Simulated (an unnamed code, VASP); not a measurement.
# One calculation of BiAs, two programs

```
As Bi
1.0
     5.03427    0.00000    0.00000
    -2.51713    4.35980    0.00000
     0.00000    0.00000    6.49567
As Bi
2 2
Direct
  0.33333 0.66667 0.97259
  0.66667 0.33333 0.47259
  0.33333 0.66667 0.40341
  0.66667 0.33333 0.90341
```

Alike in both runs: functional PBE; k mesh 10 × 10 × 6; occupations fermi-dirac, width 0.08 eV; no spin polarisation.

The unnamed code relaxed the structure, and its values are those at the end. VASP's run is a single point on that final structure, the one shown.

|  | VASP | unnamed code |
| --- | --- | --- |
| version | VASP 6.6.1 | unnamed code |
| potentials or method | VASP PAW PBE potentials, release 64 (As, Bi_d) | PAW with the unnamed code's default frozen-core files, scalar-relativistic |
| plane-wave cutoff (eV) | 520 | 420 |
| valence electrons in the cell | 40 | 60 |

|  | VASP | unnamed code | unnamed code less VASP |
| --- | --- | --- | --- |
| pressure (GPa) | 0.0 | 0.0 | -0.01 |
| rms of the force components (eV/Å) | 0.005 | 0.000 | -0.0046 |

VASP's potentials hold 40 valence electrons a cell and the unnamed code's 60, so a difference there can come from the potentials and not from the codes.

Spin-orbit coupling is off throughout.

Cost of the runs:

- unnamed code: 5.4 min of wall time on 1 thread (processor not recorded), started by `dft run input.yaml --threads 1 --pin off --max-ram 3072MiB --backend cpu --events-out ev --progress --plain --runs-dir out`.

Each run was timed once on a shared host, so it is rough. The unnamed code's time covers its whole relaxation, of 12 steps. The unnamed code was a development build.
